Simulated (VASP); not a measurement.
The system is Si15GeC16.

```
CELL_PARAMETERS angstrom
8.71371 0.00000 0.00000
0.00000 8.71371 0.00000
0.00000 0.00000 8.71371
ATOMIC_POSITIONS crystal
Si 0.00074 0.99990 0.99947
Si 0.00072 0.99992 0.49946
Si 0.00072 0.49991 0.99950
Si 0.50076 0.99991 0.99950
Si 0.50074 0.99993 0.49947
Si 0.50073 0.49991 0.99947
Si 0.25067 0.24959 0.99940
Si 0.25073 0.24758 0.49927
Si 0.25072 0.75014 0.99950
Si 0.25076 0.75226 0.49937
Si 0.75069 0.24960 0.99941
Si 0.75073 0.24758 0.49925
Si 0.75070 0.75015 0.99947
Si 0.75074 0.75226 0.49937
Si 0.25069 0.99983 0.24916
Si 0.25072 0.99990 0.74972
Si 0.25073 0.49971 0.24713
Si 0.25076 0.49981 0.75181
Si 0.75069 0.99985 0.24916
Si 0.75072 0.99992 0.74970
Si 0.75073 0.49971 0.24713
Si 0.75075 0.49982 0.75182
Si 0.00095 0.24861 0.24818
Si 0.00023 0.24858 0.75068
Si 0.00026 0.75113 0.24813
Si 0.00112 0.75124 0.75079
Si 0.50097 0.24862 0.24818
Si 0.50026 0.24857 0.75068
Si 0.50025 0.75113 0.24815
Si 0.50114 0.75125 0.75078
Ge 0.00094 0.50012 0.49965
Ge 0.50097 0.50010 0.49966
C 0.12608 0.12444 0.12402
C 0.12536 0.12456 0.62487
C 0.12535 0.62530 0.12413
C 0.13070 0.62980 0.62936
C 0.62609 0.12445 0.12402
C 0.62536 0.12457 0.62487
C 0.62536 0.62531 0.12412
C 0.63071 0.62982 0.62936
C 0.37651 0.37488 0.12403
C 0.37138 0.37063 0.62877
C 0.37580 0.87573 0.12404
C 0.37656 0.87571 0.62486
C 0.87650 0.37487 0.12405
C 0.87135 0.37063 0.62878
C 0.87580 0.87575 0.12401
C 0.87656 0.87569 0.62486
C 0.37651 0.12448 0.37445
C 0.37581 0.12445 0.87533
C 0.37135 0.62923 0.37017
C 0.37656 0.62532 0.87524
C 0.87649 0.12448 0.37444
C 0.87580 0.12445 0.87531
C 0.87136 0.62924 0.37017
C 0.87655 0.62530 0.87526
C 0.13008 0.37061 0.37017
C 0.12530 0.37489 0.87519
C 0.12530 0.87563 0.37446
C 0.12610 0.87580 0.87538
C 0.63009 0.37061 0.37017
C 0.62530 0.37490 0.87518
C 0.62530 0.87564 0.37446
C 0.62610 0.87581 0.87537
```

Base run:

* Program: VASP 6.6.1
* Functional: PBE
* Potentials or basis: VASP PAW PBE potentials, release 64 (Si, Ge_d, C)
* Cutoff: 520 eV
* k mesh: 1 × 1 × 1, shifted
* Occupations: fermi-dirac, width 0.05 eV
* Spin: no spin polarisation

Its results: band gap on the k mesh 2.46 eV; pressure 5.5 GPa; largest force 0.110 eV/Å.

Problem. The run is repeated on the same cell with these changes: functional from PBE to LDA; potentials or basis from VASP PAW PBE potentials, release 64 (Si, Ge_d, C) to VASP PAW LDA potentials, release 64 (Si, Ge_d, C). What comes out?

Solution. Band gap on the k mesh 2.40 eV; pressure -1.9 GPa; largest force 0.123 eV/Å.

A k mesh can miss the band edges.

Wall time of the runs with 64 atoms in the input: LDA single point, 19 min; PBE single point, 22 min. They ran on one MPI rank of virtual AMD Turin. Launch command: `mpirun -np 1 vasp_std > vasp.out`. The times give a sense of scale, and aren't a controlled comparison. The hosts were shared with other jobs, which can slow a run.
